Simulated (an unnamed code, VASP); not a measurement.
**HgPt: VASP beside the unnamed code**

Contents of INCAR:

```
  PREC = Accurate
  ENCUT = 520
  EDIFF = 1E-8
  ISMEAR = -1
  SIGMA = 0.05
  LREAL = F
  LASPH = T
  NELM = 100
  ALGO = Normal
  ISIF = 2
  LWAVE = F
  LCHARG = F
  GGA = CA
  LEFG = T
  NBANDS = 18
```

File KPOINTS:

```
Automatic mesh
0
Gamma
  10 10 8
```

Contents of POSCAR:

```
HgPt
1.0
    2.9710000000      0.0000000000      0.0000000000
    0.0000000000      2.9710000000      0.0000000000
    0.0000000000      0.0000000000      3.8250000000
Hg Pt
1 1
Direct
   -0.0450000000     -0.0450000000     -0.0450000000
    0.5450000000      0.5450000000      0.5450000000
```

Input for the unnamed code:

```yaml
crystal:
  lattice:
    - [2.971, 0.0, 0.0]
    - [0.0, 2.971, 0.0]
    - [0.0, 0.0, 3.825]
  atoms:
    - { symbol: Hg, position: [-0.045, -0.045, -0.045] }
    - { symbol: Pt, position: [0.545, 0.545, 0.545] }
kpoints:
  mp_grid: { grid: [10, 10, 8] }
scf:
  occupations: { method: fermi_dirac, width: 0.05 }
hamiltonian:
  xc: lda
  pseudopotentials: { kind: paw }
output:
  forces: true
  stress: true
  eigenvalues: true
  efg: { contact_densities: true }
  populations: true
```

Change from the starting cell: shortest bond scaled by 0.82, PAW files.

Alike in both runs: task electric field gradients; functional LDA; k mesh 10 × 10 × 8; occupations fermi-dirac, width 0.05 eV; no spin polarisation.

|  | VASP | unnamed code |
| --- | --- | --- |
| version | VASP 6.6.1 | unnamed code |
| potentials or method | VASP PAW LDA potentials, release 64 (Hg, Pt) | PAW with the unnamed code's default frozen-core files, scalar-relativistic |
| plane-wave cutoff (eV) | 520 | 420 |
| valence electrons in the cell | 22 | 38 |

The unnamed code gave:

```
pressure (GPa)                                                : 22.5
traceless stress, the component that is largest in VASP (GPa) : 17.49
rms of the force components (eV/Å)                            : 3.688
size of Vzz on the site where it differs most (V/Å²)          : 77.2
```

Q: What did VASP give for the same quantities?

A: Pressure (GPa): 25.6; traceless stress, the component that is largest in VASP (GPa): 18.38; rms of the force components (eV/Å): 3.898; size of Vzz on the site where it differs most (V/Å²): 124.9.

LDA's correlation is that of Perdew and Zunger in VASP and of Perdew and Wang (1992) in the unnamed code. Atom by atom the forces differ by 0.210 eV/Å (rms over components). VASP's potentials hold 22 valence electrons a cell and the unnamed code's 38, so a difference there can come from the potentials and not from the codes.

Neither program's run includes spin-orbit coupling.

Run times:

- unnamed code: 18 s of wall time on 1 thread of an Arm Neoverse V1, started by `dft run input.yaml --threads 1 --pin off --max-ram 2048MiB --backend cpu --events-out ev --progress --plain --runs-dir out`.

Each time is that of a single run on a shared host, so it is rough. A run may also have computed things that aren't shown. The unnamed code was a development build. These times show the scale of the cost.
